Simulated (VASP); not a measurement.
Here is a VASP 6.6.1 calculation.

The input INCAR:

```
SYSTEM = CdO
ALGO     = Normal         ! electronic algorithm
EDIFF    = 1E-6           ! SCF threshold, eV
ENCUT    = 700            ! plane-wave cutoff, eV
GGA      = PE             ! functional
GGA_COMPAT= .False.      
ISIF     = 2              ! what is computed and relaxed
ISMEAR   = 0              ! smearing method
LASPH    = .True.         ! aspherical terms in the spheres
LCHARG   = .False.        ! write CHGCAR
LREAL    = .False.        ! projectors in reciprocal space
LWAVE    = .False.        ! write WAVECAR
NBANDS   = 20             ! bands
NELM     = 120            ! most SCF steps
PREC     = Accurate       ! precision mode
SIGMA    = 0.1            ! smearing width, eV
```

Contents of KPOINTS:

```
k-points
0
Gamma
  16 16 16
  0 0 0
```

Contents of POSCAR:

```
CdO
1.0
    0.0000000000      2.2979297605      2.2979297605
    2.2979297605      0.0000000000      2.2979297605
    2.2979297605      2.2979297605      0.0000000000
Cd O
1 1
Direct
    0.0000000000      0.0000000000      0.0000000000
    0.5000000000      0.5000000000      0.5000000000
```

Potentials or basis: VASP PAW PBE potentials, release 64 (Cd_sv_GW, O).

Run with:

```sh
$ cat potpaw_PBE.64/Cd_sv_GW/POTCAR potpaw_PBE.64/O/POTCAR > POTCAR
$ mpirun -np 1 vasp_std > vasp.out
```

(1) What does it give for the band gap on the k mesh?

(2) Predict the pressure.

Results:

(1) zero (bands 13 and 14 overlap by 0.28 eV).

(2) 17.8 GPa.

Caveat: the cell stands under pressure; semilocal functionals underestimate gaps, and a narrow one can read as zero.

The PBE single point behind this (2 atoms in its input) needed 1.7 min of wall time on one MPI rank of Intel Xeon Platinum 8259CL (Skylake/Cascade Lake). The host was shared with other jobs, which can slow a run.
